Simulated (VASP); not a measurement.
# Si12CN14 (a cell with a defect) in VASP: notebook

The runs below take Si12CN14 (a cell with a defect) through single point, with PBE.

Program: VASP 6.6.1. These are calculated values, not measurements. Logs are shortened: lines on timing, memory, paths and dates and some standing lists are left out, and cuts for length are marked.

### 1 The cell of the first run

The cell holds a defect, 27 atoms: a = 7.559 Å, b = 7.558 Å, c = 5.771 Å, α = 90.00°, β = 90.00°, γ = 120.00°.

### 2 Single point, PBE

File INCAR:

```
SYSTEM = Si12CN14
PREC = Accurate
ENCUT = 520
EDIFF = 1E-6
ISMEAR = 0
SIGMA = 0.02
LREAL = .False.
LASPH = .True.
NELM = 120
ALGO = Normal
ISIF = 2
LWAVE = .False.
LCHARG = .True.
GGA = PE
LELF = .True.
LVHAR = .True.
NBANDS = 80
NELECT = 124.0
GGA_COMPAT = .False.
```

File KPOINTS:

```
regular mesh
0
Gamma
  2 2 2
  0 0 0
```

File POSCAR:

```
Si12CN14
1.0
    7.5585000000      0.0000000000      0.0000000000
   -3.7792500000      6.5458530000      0.0000000000
    0.0000000000      0.0000000000      5.7710000000
Si N C
12 14 1
Direct
    0.1617412846      0.7621619367      0.1136912147
    0.3769920160      0.1331404784      0.4091706810
    0.2492909279      0.4105556602      0.1257773350
    0.8366100955      0.2393724699      0.3770396812
    0.6064697026      0.8306640861      0.1250095304
    0.7394648915      0.5643207997      0.3708317449
    0.1256442458      0.8323611911      0.6048603362
    0.4027256888      0.1501147368      0.8598780107
    0.2569976441      0.4365177464      0.6237217120
    0.8429724395      0.2392377281      0.8762573211
    0.5918257560      0.8373756636      0.6260232195
    0.7478740558      0.5773513398      0.8731394906
    0.3167880847      0.0235911194      0.1266463351
    0.3065208517      0.3298027010      0.3789849246
    0.9855045835      0.3191287675      0.1269771270
    0.7144737838      0.9734746564      0.3688152833
    0.6670910281      0.6393087349      0.1232086294
    0.0031148341      0.6759551429      0.3568397158
    0.3387967070      0.6751482198      0.1187281234
    0.6495315348      0.3069630497      0.3830838676
    0.3062394837      0.3269868725      0.8709092012
    0.9836209886      0.3181666316      0.6255075377
    0.7187630482      0.9747197195      0.8821673887
    0.6815996383      0.6545012545      0.6209209842
    0.0091360456      0.7036080706      0.8683692601
    0.6667488838      0.3209873488      0.8836738867
    0.3868503769     -0.1005719194      0.6346503206
```

Potentials or basis: VASP PAW PBE potentials, release 64 (Si, N, C).

Run with:

```bash
> cat potpaw_PBE.64/Si/POTCAR potpaw_PBE.64/N/POTCAR potpaw_PBE.64/C/POTCAR > POTCAR
> mpirun -np 1 vasp_std > vasp.out
```

OUTCAR:

```text
SYSTEM = Si12CN14
   PREC = Accurate
   ENCUT = 520
   EDIFF = 1E-6
   ISMEAR = 0
   LREAL = .False.
   LASPH = .True.
   NELM = 120
   ISIF = 2
   GGA = PE
   NELECT = 124.0

 ion  position               nearest neighbor table
   1  0.162  0.762  0.114-  13 1.72  25 1.74  18 1.75  19 1.76   7 2.92   8 2.95   2 2.98   7 3.02
                             3 3.04  12 3.05   5 3.14   6 3.14
   2  0.377  0.133  0.409-  13 1.78  20 1.81  14 1.82  27 2.23   7 2.39   8 2.61   1 2.98   6 3.04
                             9 3.11
   3  0.249  0.411  0.126-  14 1.72  21 1.74  15 1.75  19 1.76   9 2.88   9 2.90   5 2.97  10 3.03
                             1 3.04   4 3.08   8 3.14
   4  0.837  0.239  0.377-  22 1.73  20 1.73  15 1.74  16 1.74  10 2.88  10 2.89   6 2.89  11 3.02
                             5 3.05   3 3.08   9 3.10
   5  0.606  0.831  0.125-  16 1.71  23 1.72  17 1.72  19 1.76  11 2.88  11 2.89   3 2.97  12 2.99
                             6 3.02  10 3.05   4 3.05   1 3.14
   6  0.739  0.564  0.371-  20 1.71  17 1.72  18 1.73  24 1.74  12 2.87   4 2.89  12 2.90   7 2.92
                             5 3.02   2 3.04   1 3.14
   7  0.126  0.832  0.605-  25 1.78  27 1.78  18 1.79   2 2.39   8 2.70   6 2.92   1 2.92  12 2.96
                             1 3.02
   8  0.403  0.150  0.860-  13 1.76  26 1.76  21 1.82  27 2.25   2 2.61   7 2.70   1 2.95  12 2.97
                            10 3.05   3 3.14
   9  0.257  0.437  0.624-  14 1.76  21 1.78  22 1.79  11 2.81   3 2.88   3 2.90  10 3.08   4 3.10
[... 6 lines left out ...]
                            10 2.98   5 2.99   1 3.05  11 3.10
  13  0.317  0.024  0.127-   1 1.72   8 1.76   2 1.78
  14  0.307  0.330  0.379-   3 1.72   9 1.76   2 1.82
  15  0.986  0.319  0.127-  10 1.72   4 1.74   3 1.75
  16  0.714  0.973  0.369-   5 1.71   4 1.74  11 1.78
  17  0.667  0.639  0.123-  12 1.72   5 1.72   6 1.72
  18  0.003  0.676  0.357-   6 1.73   1 1.75   7 1.79
  19  0.339  0.675  0.119-   5 1.76   1 1.76   3 1.76
  20  0.650  0.307  0.383-   6 1.71   4 1.73   2 1.81
  21  0.306  0.327  0.871-   3 1.74   9 1.78   8 1.82
  22  0.984  0.318  0.626-  10 1.72   4 1.73   9 1.79
  23  0.719  0.975  0.882-   5 1.72  10 1.73  11 1.79
  24  0.682  0.655  0.621-  12 1.73   6 1.74  11 1.82
  25  0.009  0.704  0.868-  12 1.71   1 1.74   7 1.78
  26  0.667  0.321  0.884-  12 1.72  10 1.73   8 1.76
  27  0.387  0.899  0.635-   7 1.78  11 1.83   2 2.23   8 2.25

  LATTYP: Found a hexagonal cell.
 ALAT       =     7.5585000000
 C/A-ratio  =     0.7635112787

  Lattice vectors:

 A1 = (   7.5585000000,   0.0000000000,   0.0000000000)
 A2 = (  -3.7792500000,   6.5458530000,   0.0000000000)
 A3 = (   0.0000000000,   0.0000000000,   5.7710000000)

Analysis of symmetry for initial positions (statically):
=====================================================================
 Subroutine PRICEL returns:
 Original cell was already a primitive cell.

 Routine SETGRP: Setting up the symmetry group for a
 hexagonal supercell.

 Subroutine GETGRP returns: Found  1 space group operations
 (whereof  1 operations were pure point group operations)
 out of a pool of 24 trial point group operations.

The static configuration has the point symmetry C_1 .

Analysis of symmetry for dynamics (positions and initial velocities):
=====================================================================
 Subroutine PRICEL returns:
 Original cell was already a primitive cell.

 Routine SETGRP: Setting up the symmetry group for a
 hexagonal supercell.

 Subroutine GETGRP returns: Found  1 space group operations
 (whereof  1 operations were pure point group operations)
 out of a pool of 24 trial point group operations.

The dynamic configuration has the point symmetry C_1 .

 Subroutine INISYM returns: Found  1 space group operations
 (whereof  1 operations are pure point group operations),
 and found     1 'primitive' translations

----------------------------------------------------------------------------------------

                                     Primitive cell

  volume of cell :     285.5308

  direct lattice vectors                    reciprocal lattice vectors
     7.558500000  0.000000000  0.000000000     0.132301383  0.076384239  0.000000000
    -3.779250000  6.545853000  0.000000000     0.000000000  0.152768478  0.000000000
     0.000000000  0.000000000  5.771000000     0.000000000  0.000000000  0.173280194

  length of vectors
     7.558500000  7.558499987  5.771000000     0.152768478  0.152768478  0.173280194

  position of ions in fractional coordinates (direct lattice)
     0.161741285  0.762161937  0.113691215
     0.376992016  0.133140478  0.409170681
     0.249290928  0.410555660  0.125777335
     0.836610095  0.239372470  0.377039681
     0.606469703  0.830664086  0.125009530
     0.739464891  0.564320800  0.370831745
[... 19 lines left out ...]
     0.666748884  0.320987349  0.883673887
     0.386850377  0.899428081  0.634650321

  ion indices of the primitive-cell ions
   primitive index   ion index
                 1           1
                 2           2
                 3           3
                 4           4
                 5           5
                 6           6
[... 19 lines left out ...]
                26          26
                27          27

----------------------------------------------------------------------------------------

 KPOINTS: regular mesh

Automatic generation of k-mesh.
 Grid dimensions read from file:
 generate k-points for:    2    2    2

 Generating k-lattice:

  Cartesian coordinates                     Fractional coordinates (reciprocal lattice)
     0.066150691  0.038192119  0.000000000     0.500000000 -0.000000000  0.000000000
     0.000000000  0.076384239  0.000000000     0.000000000  0.500000000  0.000000000
     0.000000000  0.000000000  0.086640097     0.000000000  0.000000000  0.500000000

  Length of vectors
     0.076384239  0.076384239  0.086640097

  Shift w.r.t. Gamma in fractional coordinates (k-lattice)
     0.000000000  0.000000000  0.000000000

 Subroutine IBZKPT returns following result:
 ===========================================

 Found      8 irreducible k-points:

 Following reciprocal coordinates:
            Coordinates               Weight
  0.000000  0.000000  0.000000      1.000000
  0.500000  0.000000  0.000000      1.000000
  0.000000  0.500000  0.000000      1.000000
  0.500000  0.500000  0.000000      1.000000
  0.000000  0.000000  0.500000      1.000000
  0.500000  0.000000  0.500000      1.000000
  0.000000  0.500000  0.500000      1.000000
  0.500000  0.500000  0.500000      1.000000
   k-points           NKPTS =      8   k-points in BZ     NKDIM =      8   number of bands    NBANDS=     80
   number of dos      NEDOS =    301   number of ions     NIONS =     27
   total plane-waves  NPLWV = 150528
   dimension x,y,z NGX =    56 NGY =   56 NGZ =   48
   dimension x,y,z NGXF=   112 NGYF=  112 NGZF=   96
   ions per type =              12  14   1
   NGX,Y,Z   is equivalent  to a cutoff of  12.32, 12.32, 13.83 a.u.
   NGXF,Y,Z  is equivalent  to a cutoff of  24.63, 24.63, 27.65 a.u.
 SYSTEM =  Si12CN14
   PREC   = accura    normal or accurate (medium, high low for compatibility)
   ISTART =      0    job   : 0-new  1-cont  2-samecut
   ICHARG =      2    charge: 1-file 2-atom 10-const
   ISPIN  =      1    spin polarized calculation?
   LNONCOLLINEAR =      F non collinear calculations
   LSORBIT =      F    spin-orbit coupling
   LASPH  =      T    aspherical Exc in radial PAW
   ENCUT  =  520.0 eV  38.22 Ry    6.18 a.u.  14.05 14.05 10.73*2*pi/ulx,y,z
   NELM   =    120;   NELMIN=  2; NELMDL= -5     # of ELM steps
   EDIFF  = 0.1E-05   stopping-criterion for ELM
   LREAL  =      F    real-space projection
[... 7 lines left out ...]
   TEBEG  =    0.0;   TEEND  =   0.0 temperature during run
   PSTRESS=    0.0 pullay stress
   NELECT =     124.0000    total number of electrons
   NUPDOWN=      -1.0000    fix difference up-down
   EMIN   =  10.00;   EMAX   =-10.00  energy-range for DOS
   EFERMI =   0.00;   METHOD = LEGACY
   ISMEAR =     0;   SIGMA  =   0.02  broadening in eV -4-tet -1-fermi 0-gaus
   EFERMI_NEDOS =   21; number of points for ismear=-14 and -15
   IALGO  =     38    algorithm
   IMIX   =      4    mixing-type and parameters
     AMIX     =   0.40;   BMIX     =  1.00
     AMIX_MAG =   1.60;   BMIX_MAG =  1.00
  volume/ion in A,a.u.               =      10.58        71.37
  Fermi-wavevector in a.u.,A,eV,Ry     =   1.239741  2.342771 20.911591  1.536959
  Thomas-Fermi vector in A             =   2.374212
   LORBIT       =      0    0 simple, 1 ext, 2 COOP (PROOUT), +10 PAW based schemes
   GGA     = PE    functional components
   LHFCALC =     F    Hartree Fock is set to
   AEXX    =    0.0000 exact exchange contribution
   IVDW    =     0    specifies the selected vdW correction
   LEPSILON=     F    determine dielectric tensor
   LRPA    =     F    only Hartree local field effects (RPA)
 non-spin polarized calculation
 Gauss-broadening in eV      SIGMA  =   0.02
  energy-cutoff  :      520.00
  volume of cell :      285.53
 maximum number of plane-waves:      7724
   NGX = 29   NGY = 29   NGZ = 21

 number of electron     123.9999999 magnetization

 Free energy of the ion-electron system (eV)
  ---------------------------------------------------
  ext. energy  EPLUGINS =         0.00000000
  ---------------------------------------------------
  free energy    TOTEN  =      -193.70184750 eV

  energy without entropy =     -193.70184750  energy(sigma->0) =     -193.70184750

 E-fermi :   8.9635     XC(G=0): -10.9851

 val. band max:        8.8537464253   @ k =   0.0000   0.0000   0.5000
 cond. band min:       9.5107714820   @ k =   0.0000   0.0000   0.0000
 fundamental gap:      0.6570250567
 Fermi energy:         8.9634677410

 k-point     1 :       0.0000    0.0000    0.0000
  band No.  band energies     occupation
      1     -11.3845      2.00000
      2      -9.9933      2.00000
      3      -9.7179      2.00000
      4      -9.3368      2.00000
      5      -9.1301      2.00000
      6      -8.9883      2.00000
[... 605 lines left out ...]
     73      13.6405      0.00000
     74      13.8721      0.00000
 [bands above 74 left out]

------------------------ aborting loop because EDIFF is reached ----------------------------------------

  FORCE on cell =-STRESS in cart. coord.  units (eV):
  Direction    XX          YY          ZZ          XY          YZ          ZX
  --------------------------------------------------------------------------------------
  -------------------------------------------------------------------------------------
  Total       32.5631384     31.7185207     32.1035719      4.3959310      1.5306450      1.3938851
  in kB      182.7190791    177.9797395    180.1403484     24.6665555      8.5887929      7.8214023
  external PRESSURE =     180.2797223 kB  Pullay stress =       0.0000000 kB

 VOLUME and BASIS-vectors are now :
 -----------------------------------------------------------------------------
  energy-cutoff  :      520.00
  volume of cell :      285.53
      direct lattice vectors                 reciprocal lattice vectors
     7.558500000  0.000000000  0.000000000     0.132301383  0.076384239  0.000000000
    -3.779250000  6.545853000  0.000000000     0.000000000  0.152768478  0.000000000
     0.000000000  0.000000000  5.771000000     0.000000000  0.000000000  0.173280194

 POSITION                                       TOTAL-FORCE (eV/Angst)
 -----------------------------------------------------------------------------------
     -1.65788      4.98900      0.65611         0.035315     -0.139048      0.062338
      2.34632      0.87152      2.36132         0.347572     -0.029114     -0.305550
      0.33267      2.68744      0.72586         0.105180     -0.158634     -0.048224
      5.41887      1.56690      2.17590         0.066082     -0.128598      0.055155
      1.44471      5.43740      0.72143         0.076210     -0.051175     -0.003254
      3.45654      3.69396      2.14007         0.025341      0.043692      0.046940
[... 19 lines left out ...]
      3.82653      2.10114      5.09968        -0.089910     -0.203566     -0.154981
     -0.47515      5.88752      3.66257        -0.753329      2.696022     -0.082805
 -----------------------------------------------------------------------------------
    total drift:                               -0.000122      0.000413      0.000153

  FREE ENERGIE OF THE ION-ELECTRON SYSTEM (eV)
  ---------------------------------------------------
  free  energy   TOTEN  =      -193.7018474972 eV

  energy  without entropy=     -193.7018474972  energy(sigma->0) =     -193.70184750
```

It took 6.3 min on 1 thread of AMD EPYC 7R43 (Zen 3), shared host; peak memory 0.42 GiB.

Results:

| Quantity | Value |
| --- | --- |
| Free energy | -193.7018 eV |
| Largest force | 2.801 eV/Å |

Forces on the atoms (eV/Å):
```
Si   0.035 -0.139  0.062
Si   0.348 -0.029 -0.306
Si   0.105 -0.159 -0.048
Si   0.066 -0.129  0.055
Si   0.076 -0.051 -0.003
Si   0.025  0.044  0.047
Si  -0.399  0.135  0.273
Si   0.047 -0.404  0.107
Si   0.242  0.088  0.014
Si   0.009 -0.123 -0.068
Si  -0.496 -0.453  0.012
Si   0.001 -0.117 -0.029
N    0.043 -0.194  0.047
N    0.138 -0.160 -0.077
N   -0.014 -0.071 -0.014
N   -0.170 -0.169  0.046
N    0.091 -0.013 -0.002
N    0.076  0.164  0.159
N    0.032 -0.071 -0.054
N    0.056  0.066 -0.023
N    0.208 -0.289 -0.021
N    0.059 -0.063 -0.005
N   -0.135 -0.178 -0.038
N    0.265  0.064  0.005
N    0.135 -0.240  0.098
N   -0.090 -0.204 -0.155
C   -0.753  2.696 -0.083
```

Caveat: the k points lie up to 0.54 Å⁻¹ apart; the cell carries a net charge on a neutralising background, which shifts energy and pressure; the cell is charged against a uniform background, so pressure and absolute levels hang on convention.

(Part 1 of 3 ends here.)
